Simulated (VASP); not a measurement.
Crystal: CsRb.

```xyz
2
Lattice="3.0379 -4.2532 0.0000 3.0379 4.2532 0.0000 0.0000 0.0000 8.3899" Properties=species:S:1:pos:R:3 pbc="T T T"
Cs    0.0000    0.0000    0.0000
Rb    3.0379    0.0000    4.1950
```

```yaml
Program: VASP 6.6.1
Task: relaxation of cell and atoms
Functional: LDA
Potentials_or_basis: VASP PAW LDA potentials, release 64 (Cs_sv, Rb_sv)
Cutoff: 500 eV
k_mesh: 4 × 4 × 2
Occupations: fermi-dirac, width 0.2 eV
Spin: no spin polarisation
```

At the start: pressure -0.4 GPa; volume 108.40 Å³/atom.

Where does the relaxation end?

Over 14 steps the energy falls by 36.7 meV/atom and the volume is 86.32 Å³/atom (-20.4 %); space group Cmmm (No. 65, to 0.1 Å) before and after.

Step by step:
| step | energy change (eV) | largest force (eV/Å) | pressure (GPa) | volume (Å³) |
| --- | --- | --- | --- | --- |
| 1 | 0.0000 | 0.0000 | -0.44 | 216.80 |
| 2 | -0.0236 | 0.0000 | -0.39 | 207.67 |
| 3 | -0.0648 | 0.0000 | -0.18 | 185.18 |
| 4 | -0.0237 | 0.0000 | 0.65 | 145.19 |
| 5 | -0.0724 | 0.0000 | -0.03 | 174.01 |
| 6 | -0.0725 | 0.0000 | 0.00 | 172.38 |
| 7 | -0.0727 | 0.0000 | 0.00 | 172.35 |
| 8 | -0.0729 | 0.0000 | 0.00 | 172.24 |
| 9 | -0.0729 | 0.0000 | 0.00 | 172.00 |
| 10 | -0.0730 | 0.0000 | 0.00 | 172.12 |
| 11 | -0.0730 | 0.0000 | 0.00 | 172.28 |
| 12 | -0.0732 | 0.0000 | -0.01 | 172.74 |
| 13 | -0.0734 | 0.0000 | -0.02 | 173.60 |
| 14 | -0.0735 | 0.0000 | 0.00 | 172.64 |

Final structure:
```
CELL_PARAMETERS angstrom
2.95027 -3.82437 0.00000
2.95027 3.82437 0.00000
0.00000 0.00000 7.65052
ATOMIC_POSITIONS crystal
Cs 0.00000 0.00000 0.00000
Rb 0.50000 0.50000 0.50000
```

Caveat: the k points lie up to 0.41 Å⁻¹ apart in the final cell, too coarse for converged energies and pressures of a metal; the volume moved by over 15 % at a fixed basis, so the end points are rough.

Run time: the LDA cell relaxation behind this (2 atoms in its input) took 4.1 min on one MPI rank of Intel Xeon 8481C. The command was `mpirun -np 1 vasp_std > vasp.out`. The host was shared with other jobs, which can slow a run.
